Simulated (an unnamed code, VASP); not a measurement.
**As: VASP beside the unnamed code**

```xyz
4
Lattice="1.8231 -5.6988 0.0000 1.8231 5.6988 0.0000 0.0000 0.0000 4.7458" Properties=species:S:1:pos:R:3 pbc="T T T"
As    1.8231    4.5104    4.3951
As    1.8231   -1.1884    2.7236
As    1.8231   -4.5104    0.3507
As    1.8231    1.1884    2.0222
```

Alike in both runs: functional r2SCAN; k mesh 10 × 10 × 8; occupations gaussian, width 0.01 eV; no spin polarisation.

The unnamed code relaxed the structure, and its values are those at the end. VASP's run is a single point on that final structure, the one shown.

|  | VASP | unnamed code |
| --- | --- | --- |
| version | VASP 6.6.1 | unnamed code |
| potentials or method | VASP PAW PBE potentials, release 64 (As) | scalar-relativistic, plane waves, PAW |
| plane-wave cutoff (eV) | 520 | 500 |
| valence electrons in the cell | 20 | 60 |

```csv
,VASP,unnamed code,unnamed code less VASP
gap on the k mesh at the Fermi level (eV),0.19,0.20,+0.005
least direct gap on the mesh (eV),0.19,0.20,+0.005
pressure (GPa),0.1,0.0,-0.12
rms of the force components (eV/Å),0.021,0.000,-0.0204
```

VASP's potentials were made for PBE, not for r2SCAN. VASP's potentials hold 20 valence electrons a cell and the unnamed code's 60, so a difference there can come from the potentials and not from the codes.
